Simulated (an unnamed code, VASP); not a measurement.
Cd4CuAu3: VASP beside the unnamed code

POSCAR

```
Cd4CuAu3
1.0
    6.6400000000      0.0000000000      0.0000000000
    0.0000000000      6.6400000000      0.0000000000
    0.0000000000      0.0000000000      6.6400000000
Cd Cu Au
8 2 6
Direct
    0.2500000000      0.2500000000      0.2500000000
    0.2500000000      0.2500000000      0.7500000000
    0.2500000000      0.7500000000      0.2500000000
    0.2500000000      0.7500000000      0.7500000000
    0.7500000000      0.2500000000      0.2500000000
    0.7500000000      0.2500000000      0.7500000000
    0.7500000000      0.7500000000      0.2500000000
    0.7500000000      0.7500000000      0.7500000000
    0.0000000000      0.0000000000      0.0000000000
    0.0000000000      0.0000000000      0.5000000000
    0.0000000000      0.5000000000      0.0000000000
    0.0000000000      0.5000000000      0.5000000000
    0.5000000000      0.0000000000      0.0000000000
    0.5000000000      0.0000000000      0.5000000000
    0.5000000000      0.5000000000      0.0000000000
    0.5000000000      0.5000000000      0.5000000000
```

INCAR.step1

```
SYSTEM = Cd4CuAu3
PREC = Accurate
ENCUT = 520
ISMEAR = 1
SIGMA = 0.15
LREAL = Auto
LASPH = .TRUE.
NELM = 100
NBANDS = 106
GGA = PE
ALGO = Normal
EDIFF = 1E-4
LWAVE = .TRUE.
LCHARG = .FALSE.
```

The input INCAR.step2:

```
SYSTEM = Cd4CuAu3
PREC = Accurate
ENCUT = 520
EDIFF = 1E-7
ISMEAR = 1
SIGMA = 0.15
LREAL = Auto
LASPH = .TRUE.
NELM = 100
ALGO = Normal
ISIF = 2
LWAVE = .FALSE.
LCHARG = .FALSE.
METAGGA = R2SCAN
LMIXTAU = .TRUE.
NBANDS = 106
ISTART = 1
```

The input KPOINTS:

```
regular mesh
0
G
  3 3 3
  0 0 0
```

Input for the unnamed code:

```yaml
crystal:
  lattice:
    - [6.64, 0.0, 0.0]
    - [0.0, 6.64, 0.0]
    - [0.0, 0.0, 6.64]
  atoms:
    - { symbol: Cd, position: [0.25, 0.25, 0.25] }
    - { symbol: Cd, position: [0.25, 0.25, 0.75] }
    - { symbol: Cd, position: [0.25, 0.75, 0.25] }
    - { symbol: Cd, position: [0.25, 0.75, 0.75] }
    - { symbol: Cd, position: [0.75, 0.25, 0.25] }
    - { symbol: Cd, position: [0.75, 0.25, 0.75] }
    - { symbol: Cd, position: [0.75, 0.75, 0.25] }
    - { symbol: Cd, position: [0.75, 0.75, 0.75] }
    - { symbol: Cu, position: [0.0, 0.0, 0.0] }
    - { symbol: Cu, position: [0.0, 0.0, 0.5] }
    - { symbol: Au, position: [0.0, 0.5, 0.0] }
    - { symbol: Au, position: [0.0, 0.5, 0.5] }
    - { symbol: Au, position: [0.5, 0.0, 0.0] }
    - { symbol: Au, position: [0.5, 0.0, 0.5] }
    - { symbol: Au, position: [0.5, 0.5, 0.0] }
    - { symbol: Au, position: [0.5, 0.5, 0.5] }
basis:
  ecutwfc: 653.073269903712
kpoints:
  mp_grid:
    grid: [3, 3, 3]
hamiltonian:
  xc: r2scan
scf:
  occupations:
    method: methfessel_paxton
    width: 0.15
output:
  forces: true
  stress: true
```

Alike in both runs: task single point; functional r2SCAN; k mesh 3 × 3 × 3; occupations methfessel-paxton of order 1, width 0.15 eV; no spin polarisation.

```csv
,VASP,unnamed code
version,VASP 6.6.1,unnamed code
potentials or method,"VASP PAW PBE potentials, release 64 (Cd, Cu, Au), cutoff 520 eV","plane waves, PAW"
valence electrons in the cell,184,312
```

|  | VASP | unnamed code | unnamed code less VASP |
| --- | --- | --- | --- |
| pressure (GPa) | 0.5 | -0.2 | -0.66 |
| traceless stress, the component that is largest in VASP (GPa) | 0.52 | 0.51 | -0.010 |
| rms of the force components (eV/Å) | 0.232 | 0.225 | -0.0071 |

VASP's potentials were made for PBE, not for r2SCAN. Atom by atom the forces differ by 0.007 eV/Å (rms over components). VASP's potentials hold 184 valence electrons a cell and the unnamed code's 312, so a difference there can come from the potentials and not from the codes.

Spin-orbit coupling is off throughout.
